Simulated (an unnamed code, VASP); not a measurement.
## GdO in VASP and in the unnamed code

```xyz
2
Lattice="3.1133 0.0000 0.0000 -1.5566 2.6962 0.0000 0.0000 0.0000 3.0384" Properties=species:S:1:pos:R:3 pbc="T T T"
Gd    0.0000    0.0000    0.0000
O     1.5566    0.8987    1.5192
```

Alike in both runs: functional PBEsol; k mesh 10 × 10 × 9; occupations fermi-dirac, width 0.05 eV; collinear spin.

|  | VASP | unnamed code |
| --- | --- | --- |
| version | VASP 6.6.1 | unnamed code |
| potentials or method | VASP PAW PBE potentials, release 64 (Gd, O) | unnamed-code PAW |
| plane-wave cutoff (eV) | 520 | 420 |
| valence electrons in the cell | 24 | 24 |
| task | single point | band structure |

```csv
,VASP,unnamed code,unnamed code less VASP
gap on the k mesh at the Fermi level (eV),none,none,-
pressure (GPa),23.0,22.5,-0.53
"traceless stress, the component that is largest in VASP (GPa)",-2.42,-2.58,-0.161
net moment per atom (μB),3.54,3.53,-0.011
size of the moment on the site where the two differ most (μB),6.79,6.76,-0.028
```

VASP's potentials were made for PBE, not for PBEsol. Site moments also hang on the region over which each program counts them. A gap of «none» marks a metal or a gap that the smearing closes. With one functional, cell and mesh, what is left measures potentials, basis and numerics.

Neither program's run includes spin-orbit coupling.

Run times:

- unnamed code: 11 s of wall time on 2 threads of an Arm Neoverse V2, started by `dft run input.yaml --threads 2 --pin off --max-ram 5632MiB --backend cpu --events-out ev --progress --plain --runs-dir out`.

Each time is that of a single run on a shared host, so it is rough. A run may also have computed things that aren't shown. The unnamed code was a development build.
